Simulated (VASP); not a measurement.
# Hf4Si4O15 (a cell with a defect): single point with PBE

System: Hf4Si4O15 (a cell with a defect).

```
Hf Si O
1.0
     6.64653    0.00000    0.00000
     0.00000    6.64653    0.00000
     0.00000    0.00000    6.01473
Hf Si O
4 4 15
Direct
  0.00782 0.00203 0.00557
  0.49791 0.50264 0.48255
  0.01789 0.50084 0.25812
  0.50439 0.00140 0.74425
  0.89767 0.50200 0.80995
  0.50670 0.00216 0.24553
  0.00802 0.00083 0.50474
  0.51401 0.50129 0.98840
  0.01242 0.81671 0.32401
  0.49197 0.31924 0.80511
  0.69088 0.00353 0.06560
  0.32326 0.00158 0.06532
  0.82692 0.49916 0.55745
  0.01257 0.18488 0.32381
  0.49771 0.68552 0.80722
  0.32823 0.50154 0.17845
  0.82073 0.99995 0.68129
  0.00618 0.68667 0.93984
  0.50448 0.18539 0.42636
  0.00346 0.31486 0.93823
  0.50571 0.81796 0.42538
  0.18933 0.00091 0.68689
  0.69280 0.50099 0.18073
```

```json
{"Program": "VASP 6.6.1", "Task": "single point", "Functional": "PBE", "Potentials or basis": "VASP PAW PBE potentials, release 64 (Hf_pv, Si, O)", "Cutoff": "520 eV", "k mesh": "1 × 1 × 1, shifted", "Occupations": "fermi-dirac, width 0.01 eV", "Spin": "no spin polarisation", "Dipole correction": "no", "Further INCAR settings": "ALGO = Normal; EDIFF = 1e-06; NBANDS = 90"}
```

The pressure is 1.0 GPa. The largest force is 0.905 eV/Å. The band gap on the k mesh is 0.36 eV.

Forces in eV/Å, atoms in the order of the input:
```
Hf   0.080 -0.085 -0.071
Hf   0.147 -0.108 -0.277
Hf   0.096  0.017  0.183
Hf  -0.106  0.088  0.011
Si   0.222 -0.032  0.461
Si  -0.033  0.024 -0.017
Si   0.011 -0.023 -0.014
Si  -0.160 -0.018  0.110
O   -0.007 -0.147 -0.092
O    0.071 -0.168 -0.044
O    0.120 -0.028 -0.128
O   -0.098 -0.001 -0.104
O   -0.126  0.052 -0.895
O    0.011  0.168 -0.096
O   -0.032  0.158 -0.127
O   -0.202  0.002  0.162
O   -0.131  0.030  0.118
O    0.036  0.400  0.026
O    0.008  0.123  0.126
O    0.119 -0.342  0.115
O   -0.011 -0.116  0.153
O    0.150  0.001  0.093
O   -0.167  0.003  0.306
```

Stress tensor (GPa, compression positive):
```
-0.89  0.00  1.65
 0.00  0.27  0.04
 1.65  0.04  3.50
```

Levels at points of the mesh, in eV from the valence-band top:
```csv
k point,band 69,band 70,band 71,band 72,band 73,band 74,band 75,band 76,band 77,band 78
"(0.25, 0.25, 0.25)",-4.26,-4.21,-4.17,-3.92,-0.03,0.36,1.69,1.97,2.14,2.28
```

It took 4 min on 1 thread of Intel Xeon 8481C (shared host), peak memory 0.37 GiB.

Caveat: spin-orbit coupling is left out, which moves the levels of the heavy elements.
